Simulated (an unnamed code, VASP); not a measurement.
## ZnS in VASP and in the unnamed code

Contents of INCAR:

```
SYSTEM = ZnS
ALGO = Normal ; EDIFF = 1E-6
ENCUT = 520 ; GGA = CA
ISIF = 2 ; ISMEAR = 0
LASPH = .TRUE. ; LCHARG = .FALSE.
LREAL = .FALSE. ; LWAVE = .FALSE.
NBANDS = 16 ; NELM = 60
PREC = Accurate ; SIGMA = 0.05
```

KPOINTS

```
k-points
0
G
  10 10 10
  0 0 0
```

The input POSCAR:

```
ZnS
1.0
    0.0000000000      2.7046500000      2.7046500000
    2.7046500000      0.0000000000      2.7046500000
    2.7046500000      2.7046500000      0.0000000000
Zn S
1 1
Direct
    0.0000000000      0.0000000000      0.0000000000
    0.7630720570      0.7500000000      0.7500000000
```

Input for the unnamed code:

```yaml
crystal:
  lattice:
    - [0.0, 2.70465, 2.70465]
    - [2.70465, 0.0, 2.70465]
    - [2.70465, 2.70465, 0.0]
  atoms:
    - { symbol: Zn, position: [0.0, 0.0, 0.0] }
    - { symbol: S, position: [0.763072057, 0.75, 0.75] }
basis:
  ecutwfc: 420
kpoints:
  mp_grid: { grid: [10, 10, 10] }
hamiltonian:
  xc: lda
scf:
  occupations: { method: gaussian, width: 0.05 }
output:
  forces: true
  stress: true
  eigenvalues: true
```

Change from the starting cell: all S atoms moved -0.050 Å, as atom 2 towards its neighbour atom 2 (S) at 3.825 Å.

Alike in both runs: task single point; functional LDA; k mesh 10 × 10 × 10; occupations gaussian, width 0.05 eV; no spin polarisation.

|  | VASP | unnamed code |
| --- | --- | --- |
| version | VASP 6.6.1 | unnamed code |
| potentials or method | VASP PAW LDA potentials, release 64 (Zn, S) | scalar-relativistic, plane waves, PAW |
| plane-wave cutoff (eV) | 520 | 420 |
| valence electrons in the cell | 18 | 18 |

VASP gave:

| Property | Result |
| --- | --- |
| gap on the k mesh at the Fermi level (eV) | 1.83 |
| least direct gap on the mesh (eV) | 1.83 |
| pressure (GPa) | -4.5 |
| traceless stress, the component that is largest in VASP (GPa) | 0.64 |
| rms of the force components (eV/Å) | 0.157 |

Which values does the unnamed code return?

gap on the k mesh at the Fermi level (eV): 1.80; least direct gap on the mesh (eV): 1.80; pressure (GPa): -4.7; traceless stress, the component that is largest in VASP (GPa): 0.63; rms of the force components (eV/Å): 0.156.

LDA's correlation is that of Perdew and Zunger in VASP and of Perdew and Wang (1992) in the unnamed code. Atom by atom the forces differ by 0.001 eV/Å (rms over components).
